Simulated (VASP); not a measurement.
Write the native input for VASP 6.6.1 that does the following.

* Task: single point
* Functional: PBE
* Dispersion: D3(BJ)
* Potentials or basis: VASP PAW PBE potentials, release 64 (Hf_pv, Te)
* Cutoff: 400 eV
* k mesh: 12 × 12 × 1
* Occupations: gaussian, width 0.1 eV
* Spin: no spin polarisation
* Dipole correction: yes
* Further INCAR settings: ALGO = Normal; EDIFF = 1e-06; NBANDS = 18; NELMDL = -8

The structure of HfTe2 lies in POSCAR:

```
HfTe2
1.0
    4.2170000000      0.0000000000      0.0000000000
   -2.1085000000      3.6520291278      0.0000000000
    0.0000000000      0.0000000000     32.0000000000
Hf Te
1 2
Direct
    0.0000000000      0.0000000000      0.5000000000
    0.3333333333      0.6666666667      0.5599843750
    0.6666666667      0.3333333333      0.4400156250
```

One way to write it, as run:

INCAR

```
PREC = Accurate
ENCUT = 400
EDIFF = 1E-6
ISMEAR = 0
SIGMA = 0.1
LREAL = False
LASPH = True
NELM = 120
ALGO = Normal
ISIF = 2
LWAVE = False
LCHARG = True
LDIPOL = True
IDIPOL = 3
DIPOL = 0.5 0.5 0.500
GGA = PE
IVDW = 12
LELF = True
LVHAR = True
LVACPOTAV = True
NBANDS = 18
GGA_COMPAT = False
NELMDL = -8
```

KPOINTS

```
regular mesh
0
Gamma
  12 12 1
```

Potentials or basis: VASP PAW PBE potentials, release 64 (Hf_pv, Te).

The run is started by

```console
$ cat potpaw_PBE.64/Hf_pv/POTCAR potpaw_PBE.64/Te/POTCAR > POTCAR
$ mpirun -np 1 vasp_std > vasp.out
```

Results of the run:

* Largest force: 1.814 eV/Å
* Band gap on the k mesh: 0.02 eV (least direct gap 0.74 eV)
* Dispersion energy per atom: -0.251 eV

Caveat: the smearing spreads over this small gap; semilocal functionals underestimate gaps, and a narrow one can read as zero; spin-orbit coupling is left out, which moves the levels of the heavy elements.

Wall time 3.7 min on 1 thread of Intel Xeon 8481C (shared host), peak memory 0.47 GiB.
